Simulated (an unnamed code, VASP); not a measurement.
**One calculation of ZrO2, two programs**

```
Zr O
1.0
    -0.20312    2.47886    2.47886
     2.47886   -0.20312    2.47886
     2.47886    2.47886   -0.20312
Zr O
1 2
Direct
  0.00000 0.00000 0.00000
  0.25708 0.25708 0.25708
  0.74292 0.74292 0.74292
```

Alike in both runs: functional PBEsol; k mesh 8 × 8 × 8; occupations gaussian, width 0.05 eV; no spin polarisation.

The unnamed code relaxed the structure, and its values are those at the end. VASP's run is a single point on that final structure, the one shown.

|  | VASP | unnamed code |
| --- | --- | --- |
| version | VASP 6.6.1 | unnamed code |
| potentials or method | VASP PAW PBE potentials, release 64 (Zr_sv, O), cutoff 600 eV | scalar-relativistic, plane waves, PAW |
| valence electrons in the cell | 24 | 24 |

```tsv
	VASP	unnamed code	unnamed code less VASP
gap on the k mesh at the Fermi level (eV)	3.26	3.26	+0.005
least direct gap on the mesh (eV)	3.66	3.67	+0.003
pressure (GPa)	-10.4	-10.7	-0.22
rms of the force components (eV/Å)	0.011	0.001	-0.0096
```

VASP's potentials were made for PBE, not for PBEsol. With one functional, cell and mesh, what is left measures potentials, basis and numerics. The unnamed code's warnings: stress scf threshold loose.

Cost of the runs:

|  | unnamed code | VASP |
| --- | --- | --- |
| wall time | 21 s | not given |
| run on | 1 thread | 1 core |
| processor | Arm Neoverse N1 | Intel Xeon 6975P-C (Granite Rapids) |
| launch command | `dft run input.yaml --threads 1 --pin off --max-ram 2048MiB --backend cpu --events-out ev --progress --plain --runs-dir out` | `mpirun -np 1 vasp_std > vasp.out` |

Each time is that of a single run on a shared host, so it is rough. The unnamed code's time covers its whole relaxation, of 4 steps. The unnamed code was a development build. These times show the scale of the cost.
